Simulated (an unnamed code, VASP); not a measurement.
# Two plane-wave programs on Al5N

The input INCAR:

```
SYSTEM = Al5N
PREC = Accurate ; ENCUT = 600
EDIFF = 1E-7 ; ISMEAR = 0
SIGMA = 0.1 ; LREAL = .FALSE.
LASPH = .TRUE. ; NELM = 60
ALGO = Normal ; ISIF = 3
LWAVE = .FALSE. ; LCHARG = .FALSE.
GGA = PE ; IBRION = 2
NSW = 100 ; EDIFFG = -0.01
```

File KPOINTS:

```
regular mesh
0
G
  12 12 10
  0 0 0
```

The input POSCAR:

```
Al5N
1.0
    4.8443048200      0.0000000000      0.0000000000
   -2.4221524100      4.1952910378      0.0000000000
    0.0000000000      0.0000000000      4.3395196179
Al N
5 1
Direct
    0.3162088888      0.0000000000      0.0000000000
    0.0000000000      0.3162088888      0.0000000000
    0.6837911112      0.6837911112      0.0000000000
    0.3333333333      0.6666666667      0.5000000000
    0.6666666667      0.3333333333      0.5000000000
    0.0000000000      0.0000000000      0.5000000000
```

Input for the unnamed code:

```yaml
crystal:
  lattice:
    - [4.84430482, 0.0, 0.0]
    - [-2.42215241, 4.1952910378, 0.0]
    - [0.0, 0.0, 4.3395196179]
  atoms:
    - { symbol: Al, position: [0.3162088888, 0.0, 0.0] }
    - { symbol: Al, position: [0.0, 0.3162088888, 0.0] }
    - { symbol: Al, position: [0.6837911112, 0.6837911112, 0.0] }
    - { symbol: Al, position: [0.3333333333, 0.6666666667, 0.5] }
    - { symbol: Al, position: [0.6666666667, 0.3333333333, 0.5] }
    - { symbol: "N", position: [0.0, 0.0, 0.5] }
basis:
  ecutwfc: 420
kpoints:
  mp_grid: { grid: [12, 12, 10] }
hamiltonian:
  xc: pbe
scf:
  occupations: { method: gaussian, width: 0.1 }
output:
  forces: true
  stress: true
  eigenvalues: true
  write_density: true
  write_potential: true
  elf: true
  volumetric_format: npy
relax:
  adjacent_minimum: "off"
  f_tol: 0.01
  max_steps: 80
  cell: { stress_tol: 0.05 }
```

Alike in both runs: task relaxation of cell and atoms; functional PBE; k mesh 12 × 12 × 10; occupations gaussian, width 0.1 eV; no spin polarisation.

|  | VASP | unnamed code |
| --- | --- | --- |
| version | VASP 6.6.1 | unnamed code |
| potentials or method | VASP PAW PBE potentials, release 64 (Al, N) | scalar-relativistic, plane waves, PAW |
| plane-wave cutoff (eV) | 600 | 420 |
| valence electrons in the cell | 20 | 20 |

```tsv
	VASP	unnamed code	unnamed code less VASP
gap on the k mesh at the Fermi level, each at its own relaxed structure (eV)	none	none	-
relaxed volume (Å³/atom)	14.86	14.85	-0.007
relaxed length of the cell vector where the two differ most in proportion (Å)	4.168	4.178	+0.0094
```

A gap of «none» marks a metal or a gap that the smearing closes.

Noted on VASP's run: too few bands were computed for a metal, which touches its energy and stress.

Run times:

|  | unnamed code | VASP |
| --- | --- | --- |
| wall time | 228 s | not given |
| run on | 1 thread | 1 core |
| processor | Intel Xeon at 2.7 GHz | Intel Xeon 6975P-C (Granite Rapids) |
| launch command | `dft run input.yaml --threads 1 --pin off --max-ram 2560MiB --backend cpu --events-out ev --progress --plain --runs-dir out` | `mpirun -np 1 vasp_std > vasp.out` |

Each run was timed once on a shared host, so it is rough. The unnamed code's time covers its whole relaxation, of 11 steps. The unnamed code was a development build.
